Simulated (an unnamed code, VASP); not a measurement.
**One calculation of Ga2AsN, two programs**

```
Ga As N
1.0
     1.84672    1.06620    6.03136
    -1.84672    1.06620    6.03136
     0.00000   -2.13241    6.03136
Ga As N
2 1 1
Direct
  0.75000 0.75000 0.75000
  0.25000 0.25000 0.25000
  0.00000 0.00000 0.00000
  0.50000 0.50000 0.50000
```

Alike in both runs: task relaxation of cell and atoms; functional PBE; k mesh 6 × 6 × 6; occupations gaussian, width 0.1 eV; no spin polarisation.

|  | VASP | unnamed code |
| --- | --- | --- |
| version | VASP 6.6.1 | unnamed code |
| potentials or method | VASP PAW PBE potentials, release 64 (Ga_d, As, N), cutoff 600 eV | scalar-relativistic, plane waves, PAW |
| valence electrons in the cell | 36 | 46 |

|  | VASP | unnamed code | unnamed code less VASP |
| --- | --- | --- | --- |
| gap on the k mesh at the Fermi level, each at its own relaxed structure (eV) | none | none | - |
| relaxed volume (Å³/atom) | 14.68 | 14.60 | -0.075 |
| relaxed cell length with the largest relative difference (Å) | 6.535 | 6.515 | -0.0201 |

A gap of «none» marks a metal or a gap that the smearing closes. VASP's potentials hold 36 valence electrons a cell and the unnamed code's 46, so a difference there can come from the potentials and not from the codes.

Noted on VASP's run: the volume moved by over 15 %.

Time and hardware:

- unnamed code: 15 s of wall time on 1 thread of an Intel Xeon 6975P-C (Granite Rapids), started by `dft run input.yaml --threads 1 --pin off --max-ram 2560MiB --backend cpu --events-out ev --progress --plain --runs-dir out`.

Each time is that of a single run on a host shared with other jobs, which can slow it. The unnamed code's time covers its whole relaxation, of 7 steps. The unnamed code was a development build. These times show the scale of the cost.
